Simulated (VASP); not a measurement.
A run of VASP 6.6.1 is set up as follows.

INCAR

```
SYSTEM = Si
ALGO = Normal
EDIFF = 1E-6
EDIFFG = -0.01
ENCUT = 600
GGA = PE
IBRION = 2
ISIF = 3
ISMEAR = 0
LASPH = .True.
LCHARG = .False.
LREAL = .False.
LWAVE = .False.
NELM = 60
NSW = 100
PREC = Accurate
SIGMA = 0.1
```

The input KPOINTS:

```
k-points
0
Gamma
  24 24 24
  0 0 0
```

The input POSCAR:

```
Si
1.0
    1.8015111600     -1.7836188589      0.0000000000
    1.8015111600      1.7836188589      0.0000000000
   -1.2964285377      0.0000000000      2.3301419849
Si
1
Direct
    0.0000000000      0.0000000000      0.5000000000
```

Potentials or basis: VASP PAW PBE potentials, release 64 (Si).

Command:

```console
$ cat potpaw_PBE.64/Si/POTCAR > POTCAR
$ mpirun -np 1 vasp_std > vasp.out
```

Question: Estimate the relaxed volume.

Answer: 15.10 Å³/atom.

Question: Predict the space group after relaxing (to 0.1 Å).

Answer: P6/mmm (No. 191).

The path:
| step | energy change (eV) | largest force (eV/Å) | pressure (GPa) | volume (Å³) |
| --- | --- | --- | --- | --- |
| 1 | 0.0000 | 0.0000 | 0.30 | 14.97 |
| 2 | -0.0090 | 0.0000 | 0.21 | 15.03 |
| 3 | -0.0283 | 0.0000 | 0.46 | 15.16 |
| 4 | -0.0397 | 0.0000 | 2.33 | 15.26 |
| 5 | -0.0028 | 0.0000 | 10.73 | 14.82 |
| 6 | -0.0426 | 0.0000 | 6.07 | 15.11 |
| 7 | -0.0453 | 0.0000 | 5.83 | 15.15 |
| 8 | -0.0530 | 0.0000 | 5.11 | 15.26 |
| 9 | -0.0673 | 0.0000 | 3.68 | 15.47 |
| 10 | -0.0874 | 0.0000 | 0.67 | 15.86 |
| 11 | -0.0871 | 0.0000 | -0.47 | 15.99 |
| 12 | -0.0880 | 0.0000 | 0.13 | 15.92 |
| 13 | -0.0970 | 0.0000 | -0.33 | 15.94 |
| 14 | -0.1164 | 0.0000 | -1.53 | 15.99 |
| 15 | -0.1288 | 0.0000 | -3.14 | 16.07 |
| 16 | -0.1290 | 0.0000 | -2.98 | 16.06 |
| 17 | -0.1333 | 0.0000 | -2.11 | 15.89 |
| 18 | -0.1400 | 0.0000 | 0.80 | 15.37 |
| 19 | -0.1452 | 0.0000 | 0.84 | 15.31 |
| 20 | -0.1571 | 0.0000 | 1.25 | 15.11 |
| 21 | -0.1601 | 0.0000 | 3.57 | 14.65 |
| 22 | -0.1637 | 0.0000 | 2.23 | 14.87 |
| 23 | -0.1700 | 0.0000 | 0.97 | 15.00 |
| 24 | -0.1734 | 0.0000 | -0.23 | 15.14 |
| 25 | -0.1719 | 0.0000 | -2.00 | 15.41 |
| 26 | -0.1740 | 0.0000 | -0.82 | 15.23 |
| 27 | -0.1755 | 0.0000 | -0.30 | 15.14 |
| 28 | -0.1759 | 0.0000 | 0.19 | 15.07 |
| 29 | -0.1759 | 0.0000 | 0.21 | 15.06 |
| 30 | -0.1760 | 0.0000 | 0.05 | 15.09 |
| 31 | -0.1760 | 0.0000 | -0.03 | 15.10 |

Cost: the PBE cell relaxation behind this needed 23 min of wall time on one MPI rank of Intel Xeon 6975P-C (Granite Rapids). The host was shared, so the time is rough.
